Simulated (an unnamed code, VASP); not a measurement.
GeS in VASP and in the unnamed code

```xyz
8
Lattice="10.3997 0.0000 0.0000 0.0000 3.6166 0.0000 0.0000 0.0000 4.2682" Properties=species:S:1:pos:R:3 pbc="T T T"
Ge    6.4435    0.9041    1.5889
Ge    9.1561    2.7124    3.7229
Ge    1.2437    0.9041    0.5452
Ge    3.9562    2.7124    2.6793
S     8.8529    0.9041    2.1110
S     6.7467    2.7124   -0.0231
S     3.6530    0.9041    4.2913
S     1.5468    2.7124    2.1572
```

Change from the starting cell: volume scaled by 0.98, ions relaxed.

Alike in both runs: functional PBE; k mesh 5 × 12 × 10; occupations fermi-dirac, width 0.02 eV; no spin polarisation.

The unnamed code relaxed the structure, and its values are those at the end. VASP's run is a single point on that final structure, the one shown.

|  | VASP | unnamed code |
| --- | --- | --- |
| version | VASP 6.6.1 | unnamed code |
| potentials or method | VASP PAW PBE potentials, release 64 (Ge_d, S) | plane-wave PAW, scalar-relativistic |
| plane-wave cutoff (eV) | 500 | 420 |
| valence electrons in the cell | 80 | 80 |

|  | VASP | unnamed code | unnamed code less VASP |
| --- | --- | --- | --- |
| gap on the k mesh at the Fermi level (eV) | 0.94 | 0.95 | +0.009 |
| pressure (GPa) | 2.6 | 2.7 | +0.10 |
| rms of the force components (eV/Å) | 0.007 | 0.006 | -0.0012 |

The unnamed code's warnings: stress scf threshold loose.

Cost of the runs:

- unnamed code: 242 s of wall time on 1 thread of an Intel Xeon Platinum 8259CL (Skylake/Cascade Lake), started by `dft run input.yaml --threads 1 --pin off --max-ram 3072MiB --backend cpu --events-out ev --progress --plain --runs-dir out`.

Each run was timed once on a host shared with other jobs, which can slow it. The unnamed code's time covers its whole relaxation, of 4 steps. The unnamed code was a development build. These times show the scale of the cost.
